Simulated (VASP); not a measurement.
A run of VASP 6.6.1:

Contents of INCAR:

```
PREC     = Accurate       # precision mode
ENCUT    = 520            # plane-wave cutoff, eV
EDIFF    = 1E-6           # SCF threshold, eV
ISMEAR   = 0              # smearing method
SIGMA    = 0.05           # smearing width, eV
LREAL    = F              # projectors in reciprocal space
LASPH    = T              # aspherical terms in the spheres
NELM     = 100            # most SCF steps
ALGO     = Normal         # electronic algorithm
ISIF     = 2              # what is computed and relaxed
LWAVE    = F              # write WAVECAR
LCHARG   = F              # write CHGCAR
GGA      = PE             # functional
NBANDS   = 84             # bands
```

Contents of KPOINTS:

```
regular mesh
0
Gamma
  4 4 1
```

The input POSCAR:

```
Cu
1.0
    5.1053110000      0.0000000000      0.0000000000
    2.5526550000      4.4213290000      0.0000000000
    0.0000000000      0.0000000000     15.1684690000
Cu
13
Direct
    0.1666667508      0.1666666290      0.0659262316
    0.6666666529      0.1666666290      0.0659262316
    0.1666665963      0.6666667421      0.0659262316
    0.6666666943      0.6666667421      0.0659262316
   -0.1703935408      0.3351964986      0.2005702092
    0.3334457936      0.3338134303      0.2052480709
   -0.1729216359      0.8364595804      0.2017508161
    0.3334584476      0.8327509670      0.2052531472
   -0.0121422772     -0.0048960392      0.3348850830
    0.4762110267      0.0118909948      0.3495678437
   -0.0121379901      0.5170296081      0.3348910164
    0.5031314117      0.4984295446      0.3476938246
    0.9975566323      0.2511448481      0.4607821660
```

Potentials or basis: VASP PAW PBE potentials, release 64 (Cu).

Command:

```bash
$ cat potpaw_PBE.64/Cu/POTCAR > POTCAR
$ mpirun -np 1 vasp_std > vasp.out
```

Hardware: 1 thread of Intel(R) Xeon(R) Platinum 8488C (Sapphire Rapids), on a shared host.

Q: How long does it take, and how much memory?

A: Wall time 10 min on 1 thread of Intel(R) Xeon(R) Platinum 8488C (Sapphire Rapids) (shared host), peak memory 0.54 GiB. Counts: scf iterations 26, k points 10.
